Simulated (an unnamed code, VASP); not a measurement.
# CdHg2S3 in VASP and in the unnamed code

```xyz
6
Lattice="-2.1121 2.1121 8.9412 2.1121 -2.1121 8.9412 2.1121 2.1121 -8.9412" Properties=species:S:1:pos:R:3 pbc="T T T"
Cd    0.0000    0.0000    0.0000
Hg    0.0000    0.0000   11.9086
Hg    0.0000    0.0000    5.9738
S     0.0000    2.1121    1.4620
S     2.1121    0.0000    4.4706
S     0.0000    2.1121    7.4793
```

Alike in both runs: functional PBE; k mesh 12 × 12 × 12; occupations gaussian, width 0.1 eV; no spin polarisation.

The unnamed code relaxed the structure, and its values are those at the end. VASP's run is a single point on that final structure, the one shown.

|  | VASP | unnamed code |
| --- | --- | --- |
| version | VASP 6.6.1 | unnamed code |
| potentials or method | VASP PAW PBE potentials, release 64 (Cd, Hg, S) | scalar-relativistic, plane waves, PAW |
| plane-wave cutoff (eV) | 520 | 420 |
| valence electrons in the cell | 54 | 78 |

|  | VASP | unnamed code | unnamed code less VASP |
| --- | --- | --- | --- |
| gap on the k mesh at the Fermi level (eV) | none | none | - |
| pressure (GPa) | 0.2 | 0.0 | -0.22 |

A gap of «none» marks a metal or a gap that the smearing closes. VASP's potentials hold 54 valence electrons a cell and the unnamed code's 78, so a difference there can come from the potentials and not from the codes.

Spin-orbit coupling is off throughout.

Run times:

- unnamed code: 14 min of wall time on 1 thread of an Intel Xeon at 2.5 GHz (Skylake/Cascade Lake), started by `dft run input.yaml --threads 1 --pin off --max-ram 2560MiB --backend cpu --events-out ev --progress --plain --runs-dir out`.

Each run was timed once on a host shared with other jobs, which can slow it. The unnamed code's time covers its whole relaxation, of 4 steps. The unnamed code was a development build. These times show the scale of the cost.
